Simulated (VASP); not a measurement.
Crystal: CaF2.

```
Ca F
1.0
     3.74957    0.00000    0.00000
     0.00000    3.74957    0.00000
     0.00000    0.00000    3.02289
Ca F
1 2
Direct
  0.00000 0.00000 0.50000
  0.00000 0.50000 0.00000
  0.50000 0.00000 0.00000
```

Base run:

* Program: VASP 6.6.1
* Functional: PBE
* Dispersion: D4
* Potentials or basis: VASP PAW PBE potentials, release 64 (Ca_sv, F)
* Cutoff: 600 eV
* k mesh: 4 × 4 × 6
* Occupations: gaussian, width 0.01 eV
* Spin: no spin polarisation

Its results: band gap on the k mesh 5.15 eV, indirect (least direct gap 5.74 eV); pressure -1.2 GPa.

**Question.** The run is repeated on the same cell with these changes: dispersion from D4 to none. What comes out?

**Answer.** Band gap on the k mesh 5.15 eV, indirect (least direct gap 5.74 eV); pressure -0.1 GPa.

Dispersion adds attraction, which lowers the pressure at fixed volume and, as a term added to the energy, leaves the levels alone.

A k mesh can miss the band edges.

Wall times with 3 atoms in the input: PBE single point, 17 s; PBE+D4 single point, 18 s. They ran on one MPI rank of Intel Xeon 6975P-C. Launch command: `mpirun -np 1 vasp_std > vasp.out`. The times give a sense of scale, and aren't a controlled comparison. The hosts were shared with other jobs, which can slow a run.
